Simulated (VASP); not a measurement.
# VN (Fm-3m) in VASP: a series of runs

VN is run at these levels: PBE; tasks: single point.

All numbers are computed with VASP 6.6.1; they aren't measurements. Logs are shortened: lines on timing, memory, paths and dates and some standing lists are left out, and cuts for length are marked.

## Step 1: The cell of the first run

Symmetry: Fm-3m, No. 225, cubic system. Conventional cell: a = 4.125 Å, b = 4.125 Å, c = 4.125 Å, α = 90.00°, β = 90.00°, γ = 90.00°. Within 2.7 Å of V (site symmetry m-3m) lie 6 N at 2.06 Å. N (site symmetry m-3m) has 6 V at 2.06 Å within 2.7 Å.

## Step 2: Single point, PBE

INCAR reads:

```
PREC = Accurate
ENCUT = 600
EDIFF = 1E-6
ISMEAR = 0
SIGMA = 0.52
LREAL = False
LASPH = True
NELM = 120
ALGO = Normal
ISIF = 2
LWAVE = False
LCHARG = False
GGA = PE
NBANDS = 16
GGA_COMPAT = False
```

KPOINTS reads:

```
Automatic mesh
0
Gamma
  6 6 6
```

POSCAR reads:

```
VN
1.0
    0.0000000000      2.0624650000      2.0624650000
    2.0624650000      0.0000000000      2.0624650000
    2.0624650000      2.0624650000      0.0000000000
V N
1 1
Direct
    0.0000000000      0.0000000000      0.0000000000
    0.5000000000      0.5000000000      0.5000000000
```

Potentials or basis: VASP PAW PBE potentials, release 64 (V_sv, N).

The run is started by

```sh
cat potpaw_PBE.64/V_sv/POTCAR potpaw_PBE.64/N/POTCAR > POTCAR
mpirun -np 1 vasp_std > vasp.out
```

OUTCAR:

```text
PREC = Accurate
   ENCUT = 600
   EDIFF = 1E-6
   ISMEAR = 0
   LREAL = False
   LASPH = True
   NELM = 120
   ISIF = 2
   GGA = PE

 ion  position               nearest neighbor table
   1  0.000  0.000  0.000-   2 2.06   2 2.06   2 2.06   2 2.06   2 2.06   2 2.06
   2  0.500  0.500  0.500-   1 2.06   1 2.06   1 2.06   1 2.06   1 2.06   1 2.06

  LATTYP: Found a face centered cubic cell.
 ALAT       =     4.1249300000

  Lattice vectors:

 A1 = (   0.0000000000,   2.0624650000,   2.0624650000)
 A2 = (   2.0624650000,   0.0000000000,   2.0624650000)
 A3 = (   2.0624650000,   2.0624650000,   0.0000000000)

Analysis of symmetry for initial positions (statically):
=====================================================================
 Subroutine PRICEL returns:
 Original cell was already a primitive cell.

 Routine SETGRP: Setting up the symmetry group for a
 face centered cubic supercell.

 Subroutine GETGRP returns: Found 48 space group operations
 (whereof 48 operations were pure point group operations)
 out of a pool of 48 trial point group operations.

The static configuration has the point symmetry O_h .

Analysis of symmetry for dynamics (positions and initial velocities):
=====================================================================
 Subroutine PRICEL returns:
 Original cell was already a primitive cell.

 Routine SETGRP: Setting up the symmetry group for a
 face centered cubic supercell.

 Subroutine GETGRP returns: Found 48 space group operations
 (whereof 48 operations were pure point group operations)
 out of a pool of 48 trial point group operations.

The dynamic configuration has the point symmetry O_h .

 Subroutine INISYM returns: Found 48 space group operations
 (whereof 48 operations are pure point group operations),
 and found     1 'primitive' translations

----------------------------------------------------------------------------------------

                                     Primitive cell

  volume of cell :      17.5465

  direct lattice vectors                    reciprocal lattice vectors
     0.000000000  2.062465000  2.062465000    -0.242428356  0.242428356  0.242428356
     2.062465000  0.000000000  2.062465000     0.242428356 -0.242428356  0.242428356
     2.062465000  2.062465000  0.000000000     0.242428356  0.242428356 -0.242428356

  length of vectors
     2.916765975  2.916765975  2.916765975     0.419898230  0.419898230  0.419898230

[... 70 lines left out ...]
   NELM   =    120;   NELMIN=  2; NELMDL= -5     # of ELM steps
   EDIFF  = 0.1E-05   stopping-criterion for ELM
   LREAL  =      F    real-space projection
   EDIFFG = 0.1E-04   stopping-criterion for IOM
   NSW    =      0    number of steps for IOM
   IBRION =     -1    ionic relax: 0-MD 1-quasi-New 2-CG
   NFREE  =      0    steps in history (QN), initial steepest desc. (CG)
   ISIF   =      2    stress and relaxation
   ISYM   =      2    0-nonsym 1-usesym 2-fastsym
   POTIM  = 0.5000    time-step for ionic-motion
   TEBEG  =    0.0;   TEEND  =   0.0 temperature during run
   PSTRESS=    0.0 pullay stress
   NELECT =      18.0000    total number of electrons
   NUPDOWN=      -1.0000    fix difference up-down
   EMIN   =  10.00;   EMAX   =-10.00  energy-range for DOS
   EFERMI =   0.00;   METHOD = LEGACY
   ISMEAR =     0;   SIGMA  =   0.52  broadening in eV -4-tet -1-fermi 0-gaus
   EFERMI_NEDOS =   21; number of points for ismear=-14 and -15
   IALGO  =     38    algorithm
   IMIX   =      4    mixing-type and parameters
     AMIX     =   0.40;   BMIX     =  1.00
     AMIX_MAG =   1.60;   BMIX_MAG =  1.00
  volume/ion in A,a.u.               =       8.77        59.20
  Fermi-wavevector in a.u.,A,eV,Ry     =   1.651084  3.120096 37.090533  2.726077
  Thomas-Fermi vector in A             =   2.739923
   LORBIT       =      0    0 simple, 1 ext, 2 COOP (PROOUT), +10 PAW based schemes
   GGA     = PE    functional components
   LHFCALC =     F    Hartree Fock is set to
   AEXX    =    0.0000 exact exchange contribution
   IVDW    =     0    specifies the selected vdW correction
   LEPSILON=     F    determine dielectric tensor
   LRPA    =     F    only Hartree local field effects (RPA)
 non-spin polarized calculation
 Gauss-broadening in eV      SIGMA  =   0.52
  energy-cutoff  :      600.00
  volume of cell :       17.55
 maximum number of plane-waves:       596
   NGX = 11   NGY = 11   NGZ = 11

 number of electron      18.0000005 magnetization

 Free energy of the ion-electron system (eV)
  ---------------------------------------------------
  ext. energy  EPLUGINS =         0.00000000
  ---------------------------------------------------
  free energy    TOTEN  =       -19.40734058 eV

  energy without entropy =      -19.14908514  energy(sigma->0) =      -19.27821286

 E-fermi :  11.9118     XC(G=0): -13.5859

 val. band max:       11.7290640125   @ k =   0.1667   0.1667   0.0000
 cond. band min:      11.9813268479   @ k =   0.3333   0.0000   0.0000
 fundamental gap:      0.2522628354
 Fermi energy:        11.9117872057

 k-point     1 :       0.0000    0.0000    0.0000
  band No.  band energies     occupation
      1     -53.4504      2.00000
      2     -27.0889      2.00000
      3     -27.0889      2.00000
      4     -27.0889      2.00000
      5      -6.0231      2.00000
      6       9.7013      2.00000
[... 281 lines left out ...]
      3     -27.3149      2.00000
      4     -27.2592      2.00000
      5      -3.9001      2.00000
      6       5.4300      2.00000
[... 8 lines left out ...]
     15      24.0414      0.00000
     16      24.6981      0.00000

------------------------ aborting loop because EDIFF is reached ----------------------------------------

  FORCE on cell =-STRESS in cart. coord.  units (eV):
  Direction    XX          YY          ZZ          XY          YZ          ZX
  --------------------------------------------------------------------------------------
  -------------------------------------------------------------------------------------
  Total        0.1049240      0.1049240      0.1049240      0.0000000      0.0000000      0.0000000
  in kB        9.5806633      9.5806633      9.5806633      0.0000000      0.0000000      0.0000000
  external PRESSURE =       9.5806633 kB  Pullay stress =       0.0000000 kB

 VOLUME and BASIS-vectors are now :
 -----------------------------------------------------------------------------
  energy-cutoff  :      600.00
  volume of cell :       17.55
      direct lattice vectors                 reciprocal lattice vectors
     0.000000000  2.062465000  2.062465000    -0.242428356  0.242428356  0.242428356
     2.062465000  0.000000000  2.062465000     0.242428356 -0.242428356  0.242428356
     2.062465000  2.062465000  0.000000000     0.242428356  0.242428356 -0.242428356

 POSITION                                       TOTAL-FORCE (eV/Angst)
 -----------------------------------------------------------------------------------
      0.00000      0.00000      0.00000         0.000000     -0.000000     -0.000000
      2.06246      2.06246      2.06246        -0.000000      0.000000      0.000000
 -----------------------------------------------------------------------------------
    total drift:                                0.000000     -0.000000     -0.000000

  FREE ENERGIE OF THE ION-ELECTRON SYSTEM (eV)
  ---------------------------------------------------
  free  energy   TOTEN  =       -19.4073405827 eV

  energy  without entropy=      -19.1490851365  energy(sigma->0) =      -19.27821286
```

OSZICAR:

```text
N       E                     dE             d eps       ncg     rms          rms(c)
DAV:   1     0.158337065050E+03    0.15834E+03   -0.10693E+04   512   0.143E+03
DAV:   2    -0.188207271455E+02   -0.17716E+03   -0.16862E+03   560   0.391E+02
DAV:   3    -0.246678145704E+02   -0.58471E+01   -0.58027E+01   576   0.772E+01
DAV:   4    -0.247018619850E+02   -0.34047E-01   -0.34044E-01   608   0.650E+00
DAV:   5    -0.247020798633E+02   -0.21788E-03   -0.21788E-03   576   0.524E-01    0.291E+01
DAV:   6    -0.205855424771E+02    0.41165E+01   -0.22507E+01   632   0.597E+01    0.981E+00
DAV:   7    -0.195604928936E+02    0.10250E+01   -0.62764E+00   600   0.297E+01    0.931E+00
DAV:   8    -0.194535471432E+02    0.10695E+00   -0.85239E-01   544   0.120E+01    0.184E+00
DAV:   9    -0.194075739269E+02    0.45973E-01   -0.98064E-02   560   0.433E+00    0.268E-01
DAV:  10    -0.194075164499E+02    0.57477E-04   -0.68319E-03   512   0.873E-01    0.303E-01
DAV:  11    -0.194073374480E+02    0.17900E-03   -0.42574E-04   512   0.236E-01    0.529E-02
DAV:  12    -0.194073428854E+02   -0.54373E-05   -0.35641E-05   536   0.540E-02    0.244E-02
DAV:  13    -0.194073404145E+02    0.24708E-05   -0.47461E-06   560   0.216E-02    0.495E-03
DAV:  14    -0.194073405827E+02   -0.16818E-06   -0.18497E-07   264   0.474E-03
   1 F= -.19407341E+02 E0= -.19278213E+02  d E =-.258255E+00
```

It took 4.4 s on 1 thread of Intel Xeon Platinum 8559C (Emerald Rapids), shared host; peak memory 0.13 GiB.

Results:

- Free energy: -19.4073 eV
- Pressure: 1.0 GPa
- Band gap on the k mesh: zero (band 9 reaches 12.56 eV, above the bottom of band 10 at 10.43 eV)

Levels at points of the mesh, in eV from the Fermi level:
| k point | band 6 | band 7 | band 8 | band 9 | band 10 | band 11 | band 12 | band 13 |
| --- | --- | --- | --- | --- | --- | --- | --- | --- |
| (0.00, 0.00, 0.00) | -2.21 | -2.21 | -2.21 | -1.48 | -1.48 | -1.48 | -0.41 | -0.41 |
| (0.50, 0.00, 0.00) | -8.85 | -6.04 | -6.04 | 0.64 | 0.64 | 1.50 | 5.02 | 5.02 |
| (0.50, 0.50, 0.00) | -6.64 | -3.76 | -3.64 | -3.64 | 0.56 | 1.26 | 1.26 | 2.73 |

Caveat: the k points lie up to 0.44 Å⁻¹ apart; the run has no spin polarisation. With open d or f shells a metallic result of PBE can be an artefact of self-interaction; +U or a hybrid may open a gap.

## Step 3: Single point, PBE, collinear spin, ferromagnetic start

INCAR reads:

```
SYSTEM = VN
PREC = Accurate ; ENCUT = 600
EDIFF = 1E-6 ; ISMEAR = 0
SIGMA = 0.084 ; LREAL = .False.
LASPH = .True. ; NELM = 200
ALGO = Normal ; ISIF = 2
LWAVE = .False. ; LCHARG = .False.
ISPIN = 2 ; MAGMOM = 0.3 0
LORBIT = 11 ; LMAXMIX = 4
GGA = PE ; NBANDS = 20
GGA_COMPAT = .False.
```

KPOINTS reads:

```
regular mesh
0
Gamma
  3 3 3
  0 0 0
```

POSCAR is that of step 2.

Potentials or basis: VASP PAW PBE potentials, release 64 (V_sv, N).

The run is started by

```sh
cat potpaw_PBE.64/V_sv/POTCAR potpaw_PBE.64/N/POTCAR > POTCAR
mpirun -np 1 vasp_std > vasp.out
```

It took 6.9 s on 1 thread of Intel Xeon Platinum 8559C (Emerald Rapids), shared host; peak memory 0.14 GiB.

Results (log left out):

* Free energy: -19.1196 eV
* Pressure: 8.1 GPa
* Net moment: 1.33 μB per cell
* Site moments: V +1.30; N -0.05 μB
* Valence electrons inside the program's atomic spheres: V 11.68; N 3.76

Levels at points of the mesh, in eV from the Fermi level:
Spin up:
| k point | band 6 | band 7 | band 8 | band 9 | band 10 | band 11 | band 12 | band 13 | band 14 | band 15 |
| --- | --- | --- | --- | --- | --- | --- | --- | --- | --- | --- |
| (0.00, 0.00, 0.00) | -2.15 | -2.15 | -2.15 | -1.95 | -1.95 | -1.95 | -0.82 | -0.82 | 5.81 | 13.82 |
Spin down:
```csv
k point,band 6,band 7,band 8,band 9,band 10,band 11
"(0.00, 0.00, 0.00)",-2.19,-2.19,-2.19,-0.75,-0.75,-0.75
```

Caveat: the k points lie up to 0.88 Å⁻¹ apart.

## Step 4: Single point, PBE, collinear spin, ferromagnetic start

INCAR reads:

```
SYSTEM = VN
ALGO = Normal ; EDIFF = 1E-6
ENCUT = 600 ; GGA = PE
GGA_COMPAT = .FALSE. ; ISIF = 2
ISMEAR = 1 ; ISPIN = 2
LASPH = .TRUE. ; LCHARG = .FALSE.
LMAXMIX = 4 ; LORBIT = 11
LREAL = .FALSE. ; LWAVE = .FALSE.
MAGMOM = 0.3 0 ; NBANDS = 20
NELM = 200 ; PREC = Accurate
SIGMA = 0.024
```

KPOINTS reads:

```
k-points
0
G
  4 4 4
  0 0 0
```

POSCAR is that of step 3.

The run is started by

```sh
cat potpaw_PBE.64/V_sv/POTCAR potpaw_PBE.64/N/POTCAR > POTCAR
mpirun -np 1 vasp_std > vasp.out
```

Wall time 6.3 s (1 thread of Intel Xeon Platinum 8559C (Emerald Rapids), shared host); peak memory 0.14 GiB.

Results (log left out):

```
Free energy                                           : -19.3346 eV
Pressure                                              : -1.3 GPa
Net moment                                            : 0.31 μB per cell
Site moments                                          : V +0.28; N +0.00 μB
Valence electrons inside the program's atomic spheres : V 11.66; N 3.74
```

Levels at points of the mesh, in eV from the Fermi level:
Spin up:
| k point | band 6 | band 7 | band 8 | band 9 | band 10 | band 11 | band 12 | band 13 |
| --- | --- | --- | --- | --- | --- | --- | --- | --- |
| (0.00, 0.00, 0.00) | -2.17 | -2.17 | -2.17 | -1.57 | -1.57 | -1.57 | -0.42 | -0.42 |
| (0.50, 0.00, 0.00) | -8.84 | -6.02 | -6.02 | 0.54 | 0.54 | 1.42 | 5.02 | 5.02 |
| (0.50, 0.50, 0.00) | -6.61 | -3.83 | -3.60 | -3.60 | 0.55 | 1.14 | 1.14 | 2.71 |
Spin down:
```tsv
k point	band 5	band 6	band 7	band 8	band 9	band 10	band 11	band 12	band 13	band 14
(0.00, 0.00, 0.00)	-17.86	-2.16	-2.16	-2.16	-1.25	-1.25	-1.25	-0.28	-0.28	6.09
(0.50, 0.00, 0.00)	-15.17	-8.74	-5.95	-5.95	0.88	0.88	1.71	5.13	5.13	6.38
(0.50, 0.50, 0.00)	-16.09	-6.55	-3.57	-3.57	-3.55	0.70	1.51	1.51	2.86	10.55
```

Caveat: the k points lie up to 0.66 Å⁻¹ apart. With open d or f shells a metallic result of PBE can be an artefact of self-interaction; +U or a hybrid may open a gap.

(Part 1 of 2 ends here.)
